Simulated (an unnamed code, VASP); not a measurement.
# One calculation of Mg6TiCo, two programs

File INCAR:

```
ALGO = Normal ; EDIFF = 1E-6
ENCUT = 520 ; GGA = PE
ISIF = 2 ; ISMEAR = -1
ISPIN = 2 ; LASPH = T
LCHARG = T ; LELF = T
LMAXMIX = 4 ; LORBIT = 11
LREAL = F ; LVHAR = T
LWAVE = F ; MAGMOM = 2 1 0 0 0 0 0 0
NBANDS = 30 ; NELM = 150
PREC = Accurate ; SIGMA = 0.05
```

KPOINTS

```
k-points
0
Gamma
  6 5 5
```

Contents of POSCAR:

```
Mg6TiCo
1.0
    4.7786727099      0.0000000000      0.0000000000
    0.0000000000      3.0580889365      5.5722141089
    0.0000000000     -3.0580889365      5.5722141089
Co Ti Mg
1 1 6
Direct
    0.0000000000      0.8000340000      0.8000340000
    0.5000000000      0.6925340000      0.6925340000
    0.5000000000      0.1669990000      0.1669990000
    0.5000000000      0.1612110000      0.6820810000
    0.5000000000      0.6820810000      0.1612110000
    0.0000000000      0.3289710000      0.3289710000
    0.0000000000      0.3441190000      0.8240530000
    0.0000000000      0.8240530000      0.3441190000
```

input.yaml

```yaml
crystal:
  lattice:
    - [4.7786727099, 0.0, 0.0]
    - [0.0, 3.0580889365, 5.5722141089]
    - [0.0, -3.0580889365, 5.5722141089]
  atoms:
    - { symbol: Co, position: [0.0, 0.800034, 0.800034], spin: 2.0 }
    - { symbol: Ti, position: [0.5, 0.692534, 0.692534], spin: 1.0 }
    - { symbol: Mg, position: [0.5, 0.166999, 0.166999] }
    - { symbol: Mg, position: [0.5, 0.161211, 0.682081] }
    - { symbol: Mg, position: [0.5, 0.682081, 0.161211] }
    - { symbol: Mg, position: [0.0, 0.328971, 0.328971] }
    - { symbol: Mg, position: [0.0, 0.344119, 0.824053] }
    - { symbol: Mg, position: [0.0, 0.824053, 0.344119] }
hamiltonian:
  xc: pbe
  pseudopotentials: { kind: paw }
magnetization:
  spin_polarized: true
kpoints:
  mp_grid: { grid: [6, 5, 5] }
scf:
  occupations: { method: fermi_dirac, width: 0.05 }
output:
  forces: true
  stress: true
  eigenvalues: true
```

Alike in both runs: task single point; functional PBE; k mesh 6 × 5 × 5; occupations fermi-dirac, width 0.05 eV; collinear spin.

|  | VASP | unnamed code |
| --- | --- | --- |
| version | VASP 6.6.1 | unnamed code |
| potentials or method | VASP PAW PBE potentials, release 64 (Co, Ti_sv, Mg) | unnamed-code PAW |
| plane-wave cutoff (eV) | 520 | 420 |
| valence electrons in the cell | 33 | 89 |

```csv
,VASP,unnamed code,unnamed code less VASP
gap on the k mesh at the Fermi level (eV),none,none,-
pressure (GPa),-1.8,-1.8,+0.01
"traceless stress, the component that is largest in VASP (GPa)",0.06,0.06,+0.006
rms of the force components (eV/Å),0.015,0.014,-0.0004
net moment per atom (μB),0.03,0.03,+0.004
size of the moment on the site where the two differ most (μB),1.17,1.21,+0.042
```

Site moments also hang on the region over which each program counts them. Atom by atom the forces differ by 0.002 eV/Å (rms over components). A gap of «none» marks a metal or a gap that the smearing closes. VASP's potentials hold 33 valence electrons a cell and the unnamed code's 89, so a difference there can come from the potentials and not from the codes.

Cost of the runs:

- unnamed code: 28 s of wall time on 4 threads of an Arm Neoverse V1, started by `dft run input.yaml --threads 4 --pin off --max-ram 10240MiB --backend cpu --events-out ev --progress --plain --runs-dir out`.

Each run was timed once on a shared host, so it is rough. A run may also have computed things that aren't shown. The unnamed code was a development build.
